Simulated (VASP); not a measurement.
Write the native input for VASP 6.6.1 that does the following.

| Property | Result |
| --- | --- |
| Task | single point |
| Functional | PBE |
| Potentials or basis | VASP PAW PBE potentials, release 64 (Bi_d, Ag) |
| Cutoff | 500 eV |
| k mesh | 4 × 4 × 2, shifted |
| Occupations | fermi-dirac, width 0.063 eV |
| Spin | no spin polarisation |
| Dipole correction | no |
| Further INCAR settings | ALGO = Normal; EDIFF = 1e-06; NBANDS = 50 |

The structure of AgBi2 lies in POSCAR:

```
AgBi2
1.0
    4.2936300000      0.0572280000     -0.0300170000
    0.0572280000      4.2708830000     -0.0134290000
   -0.0614190000     -0.0274780000      8.8367270000
Bi Ag
4 2
Direct
    0.9927480000      0.0098510000      0.0143540000
    0.5053640000      0.4887490000      0.9980330000
    0.5127840000      0.0047430000      0.6406290000
    0.9786770000      0.5033010000      0.3557560000
    0.4930190000      0.0038870000      0.2797870000
    0.0027100000      0.5095200000      0.7245260000
```

One way to write it, as run:

INCAR

```
SYSTEM = AgBi2
ALGO = Normal ; EDIFF = 1E-6
ENCUT = 500 ; GGA = PE
GGA_COMPAT = .FALSE. ; ISIF = 2
ISMEAR = -1 ; LASPH = .TRUE.
LCHARG = .FALSE. ; LREAL = .FALSE.
LWAVE = .FALSE. ; NBANDS = 50
NELM = 120 ; PREC = Accurate
SIGMA = 0.063
```

KPOINTS

```
Automatic mesh
0
Gamma
  4 4 2
  0 0.5 0.5
```

Potentials or basis: VASP PAW PBE potentials, release 64 (Bi_d, Ag).

The run is started by

```sh
$ cat potpaw_PBE.64/Bi_d/POTCAR potpaw_PBE.64/Ag/POTCAR > POTCAR
$ mpirun -np 1 vasp_std > vasp.out
```

Results of the run:

```yaml
Pressure: 4.1 GPa
Largest_force: 0.712 eV/Å
Band_gap_on_the_k_mesh: zero (bands 41 and 42 overlap by 0.90 eV)
```

Caveat: the k points lie up to 0.37 Å⁻¹ apart, too coarse for converged energies and pressures of a metal; spin-orbit coupling is left out, which moves the levels of the heavy elements.

Wall time 88 s on 1 thread of Intel Xeon 8481C, on a shared host, peak memory 0.3 GiB.
